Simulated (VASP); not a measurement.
# TiS2 in VASP: single point with LDA

Aim: the single point of TiS2 with LDA.

All numbers are computed with VASP 6.6.1; they aren't measurements. Logs are shortened: lines on timing, memory, paths and dates and some standing lists are left out, and cuts for length are marked.

## Step 1: The cell of the first run

The cell holds a sheet with vacuum, 3 atoms: a = 3.319 Å, b = 3.319 Å, c = 29.520 Å, α = 90.00°, β = 90.00°, γ = 120.00°.

## Step 2: Single point, LDA

File INCAR:

```
ALGO     = Normal         # electronic algorithm
DIPOL    = 0.5 0.5 0.286
EDIFF    = 1E-6           # SCF threshold, eV
ENCUT    = 400            # plane-wave cutoff, eV
GGA      = CA             # functional
GGA_COMPAT= False        
IDIPOL   = 3            
ISIF     = 2              # what is computed and relaxed
ISMEAR   = 0              # smearing method
LASPH    = True           # aspherical terms in the spheres
LCHARG   = False          # write CHGCAR
LDIPOL   = True         
LREAL    = False          # projectors in reciprocal space
LWAVE    = False          # write WAVECAR
NBANDS   = 19             # bands
NELM     = 120            # most SCF steps
NELMDL   = -8           
PREC     = Accurate       # precision mode
SIGMA    = 0.08           # smearing width, eV
```

File KPOINTS:

```
k-points
0
Gamma
  12 12 1
```

File POSCAR:

```
TiS2
1.0
    3.3190778362      0.0000000000      0.0000000000
   -1.6595389181      2.8744057233      0.0000000000
    0.0000000000      0.0000000000     29.5200000028
S Ti
2 1
Direct
    0.3333333333      0.6666666667      0.2376030857
    0.6666666667      0.3333333333      0.3335351256
    0.0000000000      0.0000000000      0.2855691057
```

Potentials or basis: VASP PAW LDA potentials, release 64 (S, Ti_sv).

The run is started by

```console
> cat potpaw_LDA.64/S/POTCAR potpaw_LDA.64/Ti_sv/POTCAR > POTCAR
> mpirun -np 1 vasp_std > vasp.out
```

OUTCAR:

```text
EDIFF = 1E-6
   ENCUT = 400
   GGA = CA
   ISIF = 2
   ISMEAR = 0
   LASPH = True
   LREAL = False
   NELM = 120
   NELMDL = -8
   PREC = Accurate

 ion  position               nearest neighbor table
   1  0.333  0.667  0.238-   3 2.38   3 2.38   3 2.38
   2  0.667  0.333  0.334-   3 2.38   3 2.38   3 2.38
   3  0.000  0.000  0.286-   2 2.38   2 2.38   2 2.38   1 2.38   1 2.38   1 2.38

  LATTYP: Found a hexagonal cell.
 ALAT       =     3.3190778362
 C/A-ratio  =     8.8940366751

  Lattice vectors:

 A1 = (   3.3190778362,   0.0000000000,   0.0000000000)
 A2 = (  -1.6595389181,   2.8744057233,   0.0000000000)
 A3 = (   0.0000000000,   0.0000000000,  29.5200000028)

Analysis of symmetry for initial positions (statically):
=====================================================================
 Subroutine PRICEL returns:
 Original cell was already a primitive cell.

 Routine SETGRP: Setting up the symmetry group for a
 hexagonal supercell.

 Subroutine GETGRP returns: Found 12 space group operations
 (whereof  6 operations were pure point group operations)
 out of a pool of 24 trial point group operations.

The static configuration has the point symmetry C_3v.
 The point group associated with its full space group is D_3d.

Analysis of symmetry for dynamics (positions and initial velocities):
=====================================================================
 Subroutine PRICEL returns:
 Original cell was already a primitive cell.

 Routine SETGRP: Setting up the symmetry group for a
 hexagonal supercell.

 Subroutine GETGRP returns: Found 12 space group operations
 (whereof  6 operations were pure point group operations)
 out of a pool of 24 trial point group operations.

The dynamic configuration has the point symmetry C_3v.
 The point group associated with its full space group is D_3d.

 Subroutine INISYM returns: Found 12 space group operations
 (whereof  6 operations are pure point group operations),
 and found     1 'primitive' translations

----------------------------------------------------------------------------------------

                                     Primitive cell

  volume of cell :     281.6319

  direct lattice vectors                    reciprocal lattice vectors
     3.319077836  0.000000000  0.000000000     0.301288505  0.173949000  0.000000000
    -1.659538918  2.874405723  0.000000000     0.000000000  0.347897999  0.000000000
     0.000000000  0.000000000 29.520000003     0.000000000  0.000000000  0.033875339

  length of vectors
     3.319077836  3.319077836 29.520000003     0.347897999  0.347897999  0.033875339

  position of ions in fractional coordinates (direct lattice)
     0.333333333  0.666666667  0.237603086
     0.666666667  0.333333333  0.333535126
     0.000000000  0.000000000  0.285569106

  ion indices of the primitive-cell ions
   primitive index   ion index
                 1           1
                 2           2
                 3           3

----------------------------------------------------------------------------------------

 KPOINTS: k-points

Automatic generation of k-mesh.
 Grid dimensions read from file:
 generate k-points for:   12   12    1

 Generating k-lattice:

  Cartesian coordinates                     Fractional coordinates (reciprocal lattice)
     0.025107375  0.014495750  0.000000000     0.083333333  0.000000000  0.000000000
     0.000000000  0.028991500  0.000000000     0.000000000  0.083333333  0.000000000
     0.000000000  0.000000000  0.033875339     0.000000000  0.000000000  1.000000000

  Length of vectors
     0.028991500  0.028991500  0.033875339

  Shift w.r.t. Gamma in fractional coordinates (k-lattice)
     0.000000000  0.000000000  0.000000000

 Subroutine IBZKPT returns following result:
 ===========================================

 Found     19 irreducible k-points:

 Following reciprocal coordinates:
            Coordinates               Weight
  0.000000  0.000000  0.000000      1.000000
  0.083333 -0.000000  0.000000      6.000000
  0.166667 -0.000000  0.000000      6.000000
  0.250000 -0.000000  0.000000      6.000000
  0.333333 -0.000000  0.000000      6.000000
  0.416667 -0.000000  0.000000      6.000000
[... 11 lines left out ...]
  0.333333  0.250000  0.000000     12.000000
  0.333333  0.333333  0.000000      2.000000
   k-points           NKPTS =     19   k-points in BZ     NKDIM =     19   number of bands    NBANDS=     19
   number of dos      NEDOS =    301   number of ions     NIONS =      3
   total plane-waves  NPLWV = 112896
   dimension x,y,z NGX =    24 NGY =   24 NGZ =  196
   dimension x,y,z NGXF=    48 NGYF=   48 NGZF=  392
   ions per type =               2   1
   NGX,Y,Z   is equivalent  to a cutoff of  12.02, 12.02, 11.04 a.u.
   NGXF,Y,Z  is equivalent  to a cutoff of  24.04, 24.04, 22.08 a.u.
 SYSTEM =  unknown system
   PREC   = accura    normal or accurate (medium, high low for compatibility)
   ISTART =      0    job   : 0-new  1-cont  2-samecut
   ICHARG =      2    charge: 1-file 2-atom 10-const
   ISPIN  =      1    spin polarized calculation?
   LNONCOLLINEAR =      F non collinear calculations
   LSORBIT =      F    spin-orbit coupling
   LASPH  =      T    aspherical Exc in radial PAW
   ENCUT  =  400.0 eV  29.40 Ry    5.42 a.u.   5.41  5.41 48.14*2*pi/ulx,y,z
   NELM   =    120;   NELMIN=  2; NELMDL= -8     # of ELM steps
   EDIFF  = 0.1E-05   stopping-criterion for ELM
   LREAL  =      F    real-space projection
   EDIFFG = 0.1E-04   stopping-criterion for IOM
   NSW    =      0    number of steps for IOM
   IBRION =     -1    ionic relax: 0-MD 1-quasi-New 2-CG
   NFREE  =      0    steps in history (QN), initial steepest desc. (CG)
   ISIF   =      2    stress and relaxation
   ISYM   =      2    0-nonsym 1-usesym 2-fastsym
   POTIM  = 0.5000    time-step for ionic-motion
   TEBEG  =    0.0;   TEEND  =   0.0 temperature during run
   PSTRESS=    0.0 pullay stress
   NELECT =      24.0000    total number of electrons
   NUPDOWN=      -1.0000    fix difference up-down
   EMIN   =  10.00;   EMAX   =-10.00  energy-range for DOS
   EFERMI =   0.00;   METHOD = LEGACY
   ISMEAR =     0;   SIGMA  =   0.08  broadening in eV -4-tet -1-fermi 0-gaus
   EFERMI_NEDOS =   21; number of points for ismear=-14 and -15
   IALGO  =     38    algorithm
   IMIX   =      4    mixing-type and parameters
     AMIX     =   0.40;   BMIX     =  1.00
     AMIX_MAG =   1.60;   BMIX_MAG =  1.00
  volume/ion in A,a.u.               =      93.88       633.52
  Fermi-wavevector in a.u.,A,eV,Ry     =   0.720418  1.361393  7.061454  0.519002
  Thomas-Fermi vector in A             =   1.809865
   LORBIT       =      0    0 simple, 1 ext, 2 COOP (PROOUT), +10 PAW based schemes
   GGA     = CA    functional components
   LHFCALC =     F    Hartree Fock is set to
   AEXX    =    0.0000 exact exchange contribution
   IVDW    =     0    specifies the selected vdW correction
   LEPSILON=     F    determine dielectric tensor
   LRPA    =     F    only Hartree local field effects (RPA)
 non-spin polarized calculation
 Gauss-broadening in eV      SIGMA  =   0.08
  energy-cutoff  :      400.00
  volume of cell :      281.63
 maximum number of plane-waves:      5209
 NGX is ok and might be reduce to    24

 dipolmoment           0.000000      0.000000      0.000001 electrons x Angstroem

 number of electron      24.0000001 magnetization

 dipolmoment           0.000000      0.000000     -0.000001 electrons x Angstroem

 Free energy of the ion-electron system (eV)
  ---------------------------------------------------
  ext. energy  EPLUGINS =         0.00000000
  ---------------------------------------------------
  free energy    TOTEN  =       -21.83772726 eV

  energy without entropy =      -21.83580805  energy(sigma->0) =      -21.83676765

 E-fermi :  -3.6822     XC(G=0):  -2.4324

 val. band max:       -3.8989649011   @ k =   0.0833  -0.0000   0.0000
 cond. band min:      -3.6687483042   @ k =   0.5000  -0.0000   0.0000
 fundamental gap:      0.2302165969
 Fermi energy:        -3.6821890413

 k-point     1 :       0.0000    0.0000    0.0000
  band No.  band energies     occupation
      1     -60.3868      2.00000
      2     -37.0466      2.00000
      3     -36.9656      2.00000
      4     -36.9656      2.00000
      5     -17.3705      2.00000
      6     -16.0710      2.00000
[... 11 lines left out ...]
     18       1.7117      0.00000
     19       1.9058      0.00000

 k-point     2 :       0.0833   -0.0000    0.0000
  band No.  band energies     occupation
      1     -60.3855      2.00000
      2     -37.0441      2.00000
      3     -36.9781      2.00000
      4     -36.9684      2.00000
      5     -17.2794      2.00000
      6     -16.0395      2.00000
[... 11 lines left out ...]
     18       1.8685      0.00000
     19       2.0395      0.00000

 k-point     3 :       0.1667   -0.0000    0.0000
  band No.  band energies     occupation
      1     -60.3819      2.00000
      2     -37.0372      2.00000
      3     -37.0120      2.00000
      4     -36.9760      2.00000
      5     -17.0185      2.00000
      6     -15.9511      2.00000
[... 11 lines left out ...]
     18       2.2646      0.00000
     19       2.4199      0.00000

 k-point     4 :       0.2500   -0.0000    0.0000
  band No.  band energies     occupation
      1     -60.3771      2.00000
      2     -37.0584      2.00000
      3     -37.0274      2.00000
      4     -36.9864      2.00000
      5     -16.6282      2.00000
      6     -15.8236      2.00000
[... 11 lines left out ...]
     18       2.7704      0.00000
     19       2.9963      0.00000

 k-point     5 :       0.3333   -0.0000    0.0000
  band No.  band energies     occupation
      1     -60.3723      2.00000
      2     -37.1041      2.00000
      3     -37.0180      2.00000
      4     -36.9968      2.00000
      5     -16.1903      2.00000
      6     -15.6799      2.00000
[... 11 lines left out ...]
     18       2.8786      0.00000
     19       3.7316      0.00000
[... 224 lines left out ...]
      2     -37.1334      2.00000
      3     -37.0364      2.00000
      4     -37.0064      2.00000
      5     -15.6144      2.00000
      6     -15.4293      2.00000
[... 11 lines left out ...]
     18       3.5537      0.00000
     19       3.6748      0.00000

 k-point    17 :       0.2500    0.2500    0.0000
  band No.  band energies     occupation
      1     -60.3675      2.00000
      2     -37.1140      2.00000
      3     -37.0432      2.00000
      4     -37.0085      2.00000
      5     -15.6845      2.00000
      6     -15.5392      2.00000
[... 11 lines left out ...]
     18       3.8323      0.00000
     19       4.0919      0.00000

 k-point    18 :       0.3333    0.2500    0.0000
  band No.  band energies     occupation
      1     -60.3657      2.00000
      2     -37.1154      2.00000
      3     -37.0620      2.00000
      4     -37.0052      2.00000
      5     -15.5132      2.00000
      6     -15.4456      2.00000
[... 11 lines left out ...]
     18       3.9764      0.00000
     19       4.2281      0.00000

 k-point    19 :       0.3333    0.3333    0.0000
  band No.  band energies     occupation
      1     -60.3651      2.00000
      2     -37.0925      2.00000
      3     -37.0925      2.00000
      4     -37.0040      2.00000
      5     -15.4313      2.00000
      6     -15.4313      2.00000
[... 11 lines left out ...]
     18       4.0296      0.00000
     19       4.7688      0.00000

------------------------ aborting loop because EDIFF is reached ----------------------------------------

 vacuum level on the upper side and lower side of the slab       (xc-potential included)        -0.007        -0.007

  FORCE on cell =-STRESS in cart. coord.  units (eV):
  Direction    XX          YY          ZZ          XY          YZ          ZX
  --------------------------------------------------------------------------------------
  -------------------------------------------------------------------------------------
  Total       -0.0307678     -0.0307678     -0.0290352      0.0000000      0.0000000      0.0000000
  in kB       -0.1750352     -0.1750352     -0.1651786      0.0000000      0.0000000      0.0000000
  external PRESSURE =      -0.1717496 kB  Pullay stress =       0.0000000 kB

 VOLUME and BASIS-vectors are now :
 -----------------------------------------------------------------------------
  energy-cutoff  :      400.00
  volume of cell :      281.63
      direct lattice vectors                 reciprocal lattice vectors
     3.319077836  0.000000000  0.000000000     0.301288505  0.173949000  0.000000000
    -1.659538918  2.874405723  0.000000000     0.000000000  0.347897999  0.000000000
     0.000000000  0.000000000 29.520000003     0.000000000  0.000000000  0.033875339

 POSITION                                       TOTAL-FORCE (eV/Angst)
 -----------------------------------------------------------------------------------
     -0.00000      1.91627      7.01404         0.000000     -0.000000     -0.024588
      1.65954      0.95814      9.84596        -0.000000      0.000000      0.024588
      0.00000      0.00000      8.43000         0.000000      0.000000      0.000000
 -----------------------------------------------------------------------------------
    total drift:                               -0.000000      0.000000     -0.000047

  FREE ENERGIE OF THE ION-ELECTRON SYSTEM (eV)
  ---------------------------------------------------
  free  energy   TOTEN  =       -21.8377272553 eV

  energy  without entropy=      -21.8358080525  energy(sigma->0) =      -21.83676765

 vacuum level on the upper side and lower side of the slab         2.261         2.261
```

Run time: 1.8 min. Hardware: 1 thread of Intel Xeon Platinum 8259CL at 2.50GHz (Skylake/Cascade Lake), shared host; peak memory 0.29 GiB.

Results:

- Free energy: -21.8377 eV
- Largest force: 0.025 eV/Å
- Band gap on the k mesh: zero (bands 12 and 13 overlap by 0.27 eV)

Forces on the atoms (eV/Å):
```
S    0.000  0.000 -0.025
S    0.000  0.000  0.025
Ti   0.000  0.000  0.000
```

Levels at points of the mesh, in eV from the Fermi level:
```tsv
k point	band 8	band 9	band 10	band 11	band 12	band 13	band 14	band 15	band 16	band 17
(0.00, 0.00, 0.00)	-2.70	-2.70	-1.52	0.28	0.28	0.53	0.53	1.10	3.99	3.99
(0.50, 0.00, 0.00)	-4.22	-2.97	-2.72	-1.93	-1.22	0.01	1.74	2.19	3.98	4.46
```

The gap in the log of VASP goes by the Fermi energy; the results here count the filled bands.